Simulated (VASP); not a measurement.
## B: single point with PBE

Crystal: B.

```
B
1.0
     1.63373    0.00000    0.00000
    -0.00078    2.85916    0.00000
    -0.43895   -0.29026   23.80013
B
12
Direct
  0.58576 0.78435 0.94137
  0.07800 0.27935 0.90510
  0.41289 0.63904 0.28005
  0.90384 0.13655 0.24464
  0.52324 0.71207 0.56244
  0.03079 0.21464 0.59880
  0.87892 0.61439 0.38182
  0.38641 0.11635 0.41771
  0.04218 0.07002 0.76446
  0.53401 0.56560 0.72918
  0.06707 0.68577 0.10485
  0.55689 0.18187 0.06958
```

```json
{
 "Program": "VASP 6.6.1",
 "Task": "single point",
 "Functional": "PBE",
 "Potentials or basis": "VASP PAW PBE potentials, release 64 (B)",
 "Cutoff": "520 eV",
 "k mesh": "10 × 6 × 1",
 "Occupations": "gaussian, width 0.1 eV",
 "Spin": "no spin polarisation"
}
```

```
Pressure               : -0.8 GPa
Largest force          : 0.257 eV/Å
Band gap on the k mesh : zero (bands 18 and 19 overlap by 9.37 eV)
```

Forces in eV/Å, atoms in the order of the input:
```
B    0.032  0.041 -0.231
B   -0.031  0.000  0.255
B   -0.016  0.011 -0.007
B   -0.011 -0.021 -0.234
B   -0.035 -0.069  0.236
B    0.034  0.107 -0.181
B   -0.011 -0.015  0.103
B    0.037  0.030  0.146
B    0.021  0.014 -0.106
B   -0.021 -0.049  0.065
B   -0.011  0.033 -0.052
B    0.011 -0.083  0.005
```

Stress tensor (GPa, compression positive):
```
-4.80  0.02  0.32
 0.02  2.89 -0.14
 0.32 -0.14 -0.53
```

Levels at points of the mesh, in eV from the Fermi level:
```
           k point  band 15  band 16  band 17  band 18  band 19  band 20  band 21  band 22
(0.00, 0.00, 0.00)    -5.43    -5.39    -5.19    -5.14    -2.64    -1.69    -1.29     0.21
(0.50, 0.00, 0.00)     4.85     5.12     5.35     5.52     5.70     5.83     6.36     6.51
(0.00, 0.50, 0.00)    -4.51    -4.43    -4.23    -4.05    -3.85    -3.68    -3.56    -3.35
(0.50, 0.50, 0.00)     2.86     2.92     3.17     3.18     3.22     3.22     3.32     3.33
```

Wall time 3.1 min on 1 thread of Intel Xeon 8259CL (shared host), peak memory 0.21 GiB.

Caveat: the k points lie up to 0.38 Å⁻¹ apart, too coarse for converged energies and pressures of a metal.
